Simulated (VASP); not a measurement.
Set up this calculation in VASP 6.6.1, as the native input.

```yaml
Task: single point
Functional: PBE
Dispersion: D3(BJ)
Potentials_or_basis: VASP PAW PBE potentials, release 64 (Zn, Se)
Cutoff: 400 eV
k_mesh: 9 × 9 × 1
Occupations: gaussian, width 0.02 eV
Spin: no spin polarisation
Dipole_correction: yes
Further_INCAR_settings: ALGO = Normal; EDIFF = 1e-06; NBANDS = 16; NELMDL = -8
```

The structure of ZnSe lies in POSCAR:

```
ZnSe
1.0
    4.0730000000      0.0000000000      0.0000000000
   -2.0365000000      3.5273214696      0.0000000000
    0.0000000000      0.0000000000     28.0000000000
Zn Se
1 1
Direct
    0.3333333333      0.6666666667      0.5051071429
    0.6666666667      0.3333333333      0.4948928571
```

These files were run (other wordings do the same):

INCAR

```
ALGO = Normal
DIPOL = 0.5 0.5 0.500
EDIFF = 1E-6
ENCUT = 400
GGA = PE
GGA_COMPAT = False
IDIPOL = 3
ISIF = 2
ISMEAR = 0
IVDW = 12
LASPH = True
LCHARG = True
LDIPOL = True
LELF = True
LREAL = False
LVACPOTAV = True
LVHAR = True
LWAVE = False
NBANDS = 16
NELM = 120
NELMDL = -8
PREC = Accurate
SIGMA = 0.02
```

KPOINTS

```
k-points
0
Gamma
  9 9 1
```

Potentials or basis: VASP PAW PBE potentials, release 64 (Zn, Se).

Run with:

```console
$ cat potpaw_PBE.64/Zn/POTCAR potpaw_PBE.64/Se/POTCAR > POTCAR
$ mpirun -np 1 vasp_std > vasp.out
```

Results of the run:

```
Largest force              : 0.015 eV/Å
Band gap on the k mesh     : 1.87 eV
Dispersion energy per atom : -0.135 eV
```

Wall time 83 s on 1 thread of Intel Xeon 8481C, on a shared host, peak memory 0.41 GiB.
